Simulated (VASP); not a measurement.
Wanted: the native input for a VASP 6.6.1 run.

```yaml
Task: G0W0 quasiparticle levels
Functional: PBEsol
Potentials_or_basis: VASP PAW PBE potentials, release 64 (Ga_d_GW, P_GW)
Cutoff: 500 eV
k_mesh: 4 × 4 × 4
Occupations: gaussian, width 0.01 eV
Spin: no spin polarisation
Dipole_correction: no
GW_scheme: G0W0
GW_iterations: 1
Cutoff_of_the_response_function: 180
Frequency_points: 96
Empty_bands: 219
Further_INCAR_settings: ALGO = EVGW0; EDIFF = 1e-08; NBANDS = 228
```

GaP:

```
Ga P
1.0
    -0.01389    2.70613    2.73123
     2.70613   -0.01389    2.73123
     2.69224    2.69224    0.00000
Ga P
1 1
Cartesian
  0.0000 0.0000 -0.0041
  1.3461 1.3461 1.3697
```

The input as run:

POSCAR

```
GaP
1.0
   -0.0138904141      2.7061331874      2.7312279055
    2.7061331874     -0.0138904141      2.7312279055
    2.6922427733      2.6922427733      0.0000000000
Ga P
1 1
Direct
   -0.0007490349     -0.0007490349      0.0007490349
    0.2507490349      0.2507490349      0.2492509651
```

INCAR.step1

```
ALGO = Normal
EDIFF = 1E-8
ENCUT = 500
GGA = PS
ISMEAR = 0
LASPH = T
LCHARG = F
LREAL = F
LWAVE = T
NELM = 100
PREC = Accurate
SIGMA = 0.01
```

INCAR.step2

```
ALGO = Exact
EDIFF = 1E-8
ENCUT = 500
GGA = PS
ISMEAR = 0
ISTART = 1
LASPH = T
LCHARG = F
LOPTICS = T
LREAL = F
LWAVE = T
NBANDS = 228
NELM = 1
PREC = Accurate
SIGMA = 0.01
```

INCAR.step3

```
ALGO = EVGW0
EDIFF = 1E-8
ENCUT = 500
ENCUTGW = 180.0
GGA = PS
ISMEAR = 0
ISTART = 1
LASPH = T
LCHARG = F
LREAL = F
LWAVE = F
NBANDS = 228
NBANDSGW = 17
NELMGW = 1
NOMEGA = 96
OMEGAMAX = 20
PREC = Accurate
PRECFOCK = Fast
SIGMA = 0.01
```

KPOINTS

```
k-points
0
Gamma
  4 4 4
```

Potentials or basis: VASP PAW PBE potentials, release 64 (Ga_d_GW, P_GW).

Run with:

```bash
$ cat potpaw_PBE.64/Ga_d_GW/POTCAR potpaw_PBE.64/P_GW/POTCAR > POTCAR
$ cp INCAR.step1 INCAR
$ mpirun -np 1 vasp_std > vasp.out
$ cp INCAR.step2 INCAR
$ mpirun -np 1 vasp_std > vasp.out
$ cp INCAR.step3 INCAR
$ mpirun -np 1 vasp_std > vasp.out
```

Results of the run:

```yaml
Quasiparticle_gap: 2.03 eV
Least_direct_quasiparticle_gap: 2.70 eV
Band_gap_of_the_starting_levels_on_the_mesh: 1.37 eV
Least_direct_gap_of_the_starting_levels_on_the_mesh: 1.77 eV
```

Caveat: the k points lie up to 0.50 Å⁻¹ apart; bands, screening cutoff and mesh are small and nothing is extrapolated, so the quasiparticle values aren't converged.

Run time: 4.9 min on 1 thread of Intel(R) Xeon(R) 6975P-C (Granite Rapids), with other jobs on the host, peak memory 0.62 GiB.
